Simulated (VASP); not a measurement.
Runs of VASP 6.6.1 on Sb. The structure is that of space group I4/mmm (No. 139), or close to it. The cells are those of the table. 

```csv
task,cell,gap on the mesh (eV),pressure (GPa)
electric field gradients,"a = 3.241 Å, angles 125.9, 125.9, 80.1°, 1 atom",none,(a)
single point,"a = 3.287 Å, angles 125.5, 125.5, 80.7°, 1 atom",none,(b)
electric field gradients,"a = 3.249 Å, angles 124.8, 124.8, 81.8°, 1 atom",none,16.6
electric field gradients,"a = 3.224 Å, angles 125.2, 125.2, 81.3°, 1 atom",none,21.3
electric field gradients,"a = 3.257 Å, angles 125.2, 125.2, 81.3°, 1 atom",none,16.7
```

Alike in all rows: level PBEsol; potentials or basis VASP PAW PBE potentials, release 64 (Sb); no spin polarisation; k mesh 13 × 13 × 15; cutoff (eV) 520; smearing fermi-dirac 0.03 eV.

**Question.** Estimate the missing entries.

**Answer.** (a) 21.5; (b) 14.2.

Caveats: the PAW data sets were made with another functional, which shifts forces and pressure a little; spin-orbit coupling is left out, which moves the levels of the heavy elements; an odd number of electrons without spin polarisation forces a metal; a magnetic or distorted state may lie lower; the cell stands under pressure (at least some runs); the stress differs along the axes, from 18 to 23 GPa (at least some runs).

A k mesh can miss the band edges, and the runs leave out spin-orbit coupling on Sb.

A gap of «none» marks levels without a gap at the run's occupations.

Timing: 5 timed runs behind this took 50 s to 1.9 min of wall time each (median 78 s), on one MPI rank of Intel Xeon 6975P-C (Granite Rapids) or Intel Xeon 8481C. Of these: PBEsol single point, 78 s. Launch command: `mpirun -np 1 vasp_std > vasp.out`. The hosts were shared, so the times are rough.
